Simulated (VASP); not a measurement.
Crystal: CaF2.

```
Ca F
1.0
     3.74710    0.00000    0.00000
     0.00000    3.74710    0.00000
     0.00000    0.00000    3.17813
Ca F
1 2
Direct
  0.00000 0.00000 0.50000
  0.00000 0.50000 0.00000
  0.50000 0.00000 0.00000
```

This cell differs from its parent crystal: strain +0.0525 x Voigt [0, 0, 1, 0, 0, 0].

Base run:

- Program: VASP 6.6.1
- Functional: PBE
- Potentials or basis: VASP PAW PBE potentials, release 64 (Ca_sv, F)
- Cutoff: 600 eV
- k mesh: 6 × 6 × 8
- Occupations: gaussian, width 0.05 eV
- Spin: no spin polarisation

Its results: band gap on the k mesh 4.93 eV, indirect (least direct gap 5.48 eV); pressure -3.6 GPa.

**Question.** The run is repeated on the same cell with these changes: dispersion from none to D3(BJ). What comes out?

**Answer.** Band gap on the k mesh 4.93 eV, indirect (least direct gap 5.48 eV); pressure -5.2 GPa.

Dispersion adds attraction, which lowers the pressure at fixed volume and, as a term added to the energy, leaves the levels alone.

A k mesh can miss the band edges.

Wall time of the runs with 3 atoms in the input: PBE single point, 51 s; PBE+D3(BJ) single point, 62 s. They ran on one MPI rank of AMD EPYC 7R13. Launch command: `mpirun -np 1 vasp_std > vasp.out`. Each time covers all that its run computed. The hosts were shared, so the times are rough.
